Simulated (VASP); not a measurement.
# Nb (Im-3m) in VASP: relaxation of cell and atoms with PBE+D3(BJ)

Aim: the relaxation of cell and atoms of Nb with PBE+D3(BJ).

Program: VASP 6.6.1. These are calculated values, not measurements. Logs are shortened: lines on timing, memory, paths and dates and some standing lists are left out, and cuts for length are marked.

### 1 The cell of the first run

It takes space group Im-3m (No. 229, cubic). The conventional cell has a = 3.270 Å, b = 3.270 Å, c = 3.270 Å, α = 90.00°, β = 90.00°, γ = 90.00°. Within 3.7 Å of Nb (site symmetry m-3m) lie 14 Nb at 2.83 to 3.27 Å.

### 2 Relaxation of cell and atoms, PBE+D3(BJ)

INCAR reads:

```
PREC = Accurate
ENCUT = 500
EDIFF = 1E-7
ISMEAR = 0
SIGMA = 0.1
LREAL = F
LASPH = T
NELM = 120
ALGO = Normal
ISIF = 3
LWAVE = F
LCHARG = F
GGA = PE
IVDW = 12
IBRION = 2
NSW = 100
EDIFFG = -0.002
GGA_COMPAT = F
NELMIN = 4
```

KPOINTS reads:

```
Automatic mesh
0
Gamma
  18 18 18
```

POSCAR reads:

```
Nb
1.0
   -1.6350000000      1.6350000000      1.6350000000
    1.6350000000     -1.6350000000      1.6350000000
    1.6350000000      1.6350000000     -1.6350000000
Nb
1
Direct
    0.0000000000      0.0000000000      0.0000000000
```

Potentials or basis: VASP PAW PBE potentials, release 64 (Nb_sv).

Launch:

```bash
cat potpaw_PBE.64/Nb_sv/POTCAR > POTCAR
mpirun -np 1 vasp_std > vasp.out
```

OUTCAR:

```text
PREC = Accurate
   ENCUT = 500
   EDIFF = 1E-7
   ISMEAR = 0
   LREAL = F
   LASPH = T
   NELM = 120
   ISIF = 3
   GGA = PE
   IVDW = 12
   IBRION = 2
   NSW = 100
   EDIFFG = -0.002
   NELMIN = 4
 IVDW          = 12

 ion  position               nearest neighbor table
   1  0.000  0.000  0.000-

  LATTYP: Found a body centered cubic cell.
 ALAT       =     3.2700000000

  Lattice vectors:

 A1 = (  -1.6350000000,   1.6350000000,   1.6350000000)
 A2 = (   1.6350000000,  -1.6350000000,   1.6350000000)
 A3 = (   1.6350000000,   1.6350000000,  -1.6350000000)

Analysis of symmetry for initial positions (statically):
=====================================================================
 Subroutine PRICEL returns:
 Original cell was already a primitive cell.

 Routine SETGRP: Setting up the symmetry group for a
 body centered cubic supercell.

 Subroutine GETGRP returns: Found 48 space group operations
 (whereof 48 operations were pure point group operations)
 out of a pool of 48 trial point group operations.

The static configuration has the point symmetry O_h .

Analysis of symmetry for dynamics (positions and initial velocities):
=====================================================================
 Subroutine PRICEL returns:
 Original cell was already a primitive cell.

 Routine SETGRP: Setting up the symmetry group for a
 body centered cubic supercell.

 Subroutine GETGRP returns: Found 48 space group operations
 (whereof 48 operations were pure point group operations)
 out of a pool of 48 trial point group operations.

The dynamic configuration has the point symmetry O_h .

 Subroutine INISYM returns: Found 48 space group operations
 (whereof 48 operations are pure point group operations),
 and found     1 'primitive' translations

----------------------------------------------------------------------------------------

                                     Primitive cell

  volume of cell :      17.4829

  direct lattice vectors                    reciprocal lattice vectors
    -1.635000000  1.635000000  1.635000000     0.000000000  0.305810398  0.305810398
     1.635000000 -1.635000000  1.635000000     0.305810398  0.000000000  0.305810398
     1.635000000  1.635000000 -1.635000000     0.305810398  0.305810398  0.000000000

  length of vectors
     2.831903070  2.831903070  2.831903070     0.432481212  0.432481212  0.432481212

  position of ions in fractional coordinates (direct lattice)
     0.000000000  0.000000000  0.000000000

  ion indices of the primitive-cell ions
   primitive index   ion index
                 1           1

----------------------------------------------------------------------------------------

 KPOINTS: Automatic mesh

Automatic generation of k-mesh.
 Grid dimensions read from file:
 generate k-points for:   18   18   18

 Generating k-lattice:

  Cartesian coordinates                     Fractional coordinates (reciprocal lattice)
     0.000000000  0.016989467  0.016989467     0.055555556  0.000000000  0.000000000
     0.016989467  0.000000000  0.016989467     0.000000000  0.055555556  0.000000000
     0.016989467  0.016989467  0.000000000     0.000000000  0.000000000  0.055555556

  Length of vectors
     0.024026734  0.024026734  0.024026734

  Shift w.r.t. Gamma in fractional coordinates (k-lattice)
     0.000000000  0.000000000  0.000000000

 Subroutine IBZKPT returns following result:
 ===========================================

 Found    195 irreducible k-points:

 Following reciprocal coordinates:
            Coordinates               Weight
  0.000000  0.000000  0.000000      1.000000
  0.055556  0.000000  0.000000     12.000000
  0.111111  0.000000  0.000000     12.000000
  0.166667  0.000000  0.000000     12.000000
  0.222222  0.000000  0.000000     12.000000
  0.277778  0.000000  0.000000     12.000000
[... 16 lines left out ...]
  0.333333  0.111111 -0.000000     48.000000
  0.388889  0.111111  0.000000     48.000000
 [... further k-points ...]
   k-points           NKPTS =    195   k-points in BZ     NKDIM =    195   number of bands    NBANDS=     10
   number of dos      NEDOS =    301   number of ions     NIONS =      1
   total plane-waves  NPLWV =  13824
   dimension x,y,z NGX =    24 NGY =   24 NGZ =   24
   dimension x,y,z NGXF=    48 NGYF=   48 NGZF=   48
   ions per type =               1
   NGX,Y,Z   is equivalent  to a cutoff of  14.09, 14.09, 14.09 a.u.
   NGXF,Y,Z  is equivalent  to a cutoff of  28.18, 28.18, 28.18 a.u.
 SYSTEM =  unknown system
   PREC   = accura    normal or accurate (medium, high low for compatibility)
   ISTART =      0    job   : 0-new  1-cont  2-samecut
   ICHARG =      2    charge: 1-file 2-atom 10-const
   ISPIN  =      1    spin polarized calculation?
   LNONCOLLINEAR =      F non collinear calculations
   LSORBIT =      F    spin-orbit coupling
   LASPH  =      T    aspherical Exc in radial PAW
   ENCUT  =  500.0 eV  36.75 Ry    6.06 a.u.   5.16  5.16  5.16*2*pi/ulx,y,z
   NELM   =    120;   NELMIN=  4; NELMDL= -5     # of ELM steps
   EDIFF  = 0.1E-06   stopping-criterion for ELM
   LREAL  =      F    real-space projection
   EDIFFG = -.2E-02   stopping-criterion for IOM
   NSW    =    100    number of steps for IOM
   IBRION =      2    ionic relax: 0-MD 1-quasi-New 2-CG
   NFREE  =      1    steps in history (QN), initial steepest desc. (CG)
   ISIF   =      3    stress and relaxation
   ISYM   =      2    0-nonsym 1-usesym 2-fastsym
   POTIM  = 0.5000    time-step for ionic-motion
   TEBEG  =    0.0;   TEEND  =   0.0 temperature during run
   PSTRESS=    0.0 pullay stress
   NELECT =      13.0000    total number of electrons
   NUPDOWN=      -1.0000    fix difference up-down
   EMIN   =  10.00;   EMAX   =-10.00  energy-range for DOS
   EFERMI =   0.00;   METHOD = LEGACY
   ISMEAR =     0;   SIGMA  =   0.10  broadening in eV -4-tet -1-fermi 0-gaus
   EFERMI_NEDOS =   21; number of points for ismear=-14 and -15
   IALGO  =     38    algorithm
   IMIX   =      4    mixing-type and parameters
     AMIX     =   0.40;   BMIX     =  1.00
     AMIX_MAG =   1.60;   BMIX_MAG =  1.00
  volume/ion in A,a.u.               =      17.48       117.98
  Fermi-wavevector in a.u.,A,eV,Ry     =   1.483149  2.802746 29.929167  2.199732
  Thomas-Fermi vector in A             =   2.596847
   LORBIT       =      0    0 simple, 1 ext, 2 COOP (PROOUT), +10 PAW based schemes
   GGA     = PE    functional components
   LHFCALC =     F    Hartree Fock is set to
   AEXX    =    0.0000 exact exchange contribution
   IVDW    =    12    specifies the selected vdW correction
   LEPSILON=     F    determine dielectric tensor
   LRPA    =     F    only Hartree local field effects (RPA)
 conjugate gradient relaxation of ions
 non-spin polarized calculation
 Gauss-broadening in eV      SIGMA  =   0.10
  energy-cutoff  :      500.00
  volume of cell :       17.48
 maximum number of plane-waves:       466
 NGX is ok and might be reduce to    24

--------------------------------------- Ionic step        1  -------------------------------------------

 number of electron      13.0000001 magnetization

 Free energy of the ion-electron system (eV)
  ---------------------------------------------------
  ext. energy  EPLUGINS =         0.00000000
  ---------------------------------------------------
  free energy    TOTEN  =       -10.20678979 eV

  energy without entropy =      -10.19892186  energy(sigma->0) =      -10.20285582

------------------------ aborting loop because EDIFF is reached ----------------------------------------

 Edisp (eV)   -0.75903

 E8    (eV) :    -0.3688

  FORCE on cell =-STRESS in cart. coord.  units (eV):
  Direction    XX          YY          ZZ          XY          YZ          ZX
  --------------------------------------------------------------------------------------
  -------------------------------------------------------------------------------------
  Total      -0.10051    -0.10051    -0.10051     0.00000     0.00000     0.00000
  in kB      -9.21116    -9.21116    -9.21116     0.00000     0.00000     0.00000
  external pressure =       -9.21 kB  Pullay stress =        0.00 kB
[... 59 lines left out ...]
  energy  without entropy=      -10.9575299108  energy(sigma->0) =      -10.96136596

--------------------------------------- Ionic step        3  -------------------------------------------

 number of electron      13.0000001 magnetization

 Free energy of the ion-electron system (eV)
  ---------------------------------------------------
  ext. energy  EPLUGINS =         0.00000000
  ---------------------------------------------------
  free energy    TOTEN  =       -10.20293021 eV

  energy without entropy =      -10.19513584  energy(sigma->0) =      -10.19903302

 E-fermi :  11.6647     XC(G=0): -12.6821

 val. band max:       11.6528287878   @ k =   0.2778   0.1111   0.1111
 cond. band min:      11.6707723856   @ k =   0.3333   0.1667   0.1667
 fundamental gap:      0.0179435978
 Fermi energy:        11.6646834936

 k-point     1 :       0.0000    0.0000    0.0000
  band No.  band energies     occupation
      1     -42.6529      2.00000
      2     -17.8705      2.00000
      3     -17.8705      2.00000
      4     -17.8705      2.00000
      5       5.6684      2.00000
      6      12.0293      0.00000
      7      12.0293      0.00000
      8      12.0293      0.00000
      9      15.0564      0.00000
     10      15.0564      0.00000
[... 287 lines left out ...]
 k-point    24 :       0.3889    0.1111    0.0000
  band No.  band energies     occupation
      1     -42.3705      2.00000
      2     -19.2883      2.00000
      3     -18.3886      2.00000
      4     -17.9514      2.00000
      5       8.2128      2.00000
      6      10.0543      2.00000
      7      12.8922      0.00000
      8      14.9540      0.00000
      9      16.0993      0.00000
     10      18.7047      0.00000

 [... further k-points ...]

------------------------ aborting loop because EDIFF is reached ----------------------------------------

 Edisp (eV)   -0.76315

 E8    (eV) :    -0.3708

  FORCE on cell =-STRESS in cart. coord.  units (eV):
  Direction    XX          YY          ZZ          XY          YZ          ZX
  --------------------------------------------------------------------------------------
  -------------------------------------------------------------------------------------
  Total       0.00016     0.00016     0.00016     0.00000     0.00000     0.00000
  in kB       0.01458     0.01458     0.01458     0.00000     0.00000     0.00000
  external pressure =        0.01 kB  Pullay stress =        0.00 kB
[... 16 lines left out ...]
  FREE ENERGIE OF THE ION-ELECTRON SYSTEM (eV)
  ---------------------------------------------------
  free  energy   TOTEN  =       -10.9660763402 eV

  energy  without entropy=      -10.9582819715  energy(sigma->0) =      -10.96217916

 reached required accuracy - stopping structural energy minimisation
```

It took 80 s on 1 thread of Intel Xeon (Emerald Rapids), shared host; peak memory 0.18 GiB.

What came out:

* Free energy: -10.9661 eV
* Relaxed volume: 17.39 Å³/atom
* Relaxed cell: a = 2.827 Å, b = 2.827 Å, c = 2.827 Å, α = 109.47°, β = 109.47°, γ = 109.47°
* Space group after relaxing (to 0.1 Å): Im-3m (No. 229)
* Energy gained by relaxing: 0.3 meV/atom
* Ionic steps: 3
* Pressure after relaxing: 0.0 GPa
* Band gap on the k mesh: zero (an odd number of electrons rules out a gap without spin polarisation)
* Dispersion energy per atom: -0.763 eV

The path:
```csv
step,energy change (eV),largest force (eV/Å),pressure (GPa),volume (Å³)
1,0.0000,0.0000,-0.92,17.48
2,0.0006,0.0000,1.74,17.23
3,-0.0003,0.0000,0.00,17.39
```

Final structure:
```xyz
1
Lattice="-1.6322 1.6322 1.6322 1.6322 -1.6322 1.6322 1.6322 1.6322 -1.6322" Properties=species:S:1:pos:R:3 pbc="T T T"
Nb    0.0000    0.0000    0.0000
```

Levels at points of the mesh, in eV from the Fermi level:
| k point | band 2 | band 3 | band 4 | band 5 | band 6 | band 7 | band 8 | band 9 | band 10 |
| --- | --- | --- | --- | --- | --- | --- | --- | --- | --- |
| (0.00, 0.00, 0.00) | -29.54 | -29.54 | -29.54 | -6.00 | 0.36 | 0.36 | 0.36 | 3.39 | 3.39 |
| (0.50, 0.00, 0.00) | -31.05 | -30.01 | -29.55 | -3.86 | -1.75 | 2.47 | 3.45 | 4.16 | 6.67 |
| (0.50, 0.50, 0.50) | -30.56 | -30.56 | -30.56 | -3.92 | -3.92 | 5.86 | 5.86 | 5.86 | 9.39 |
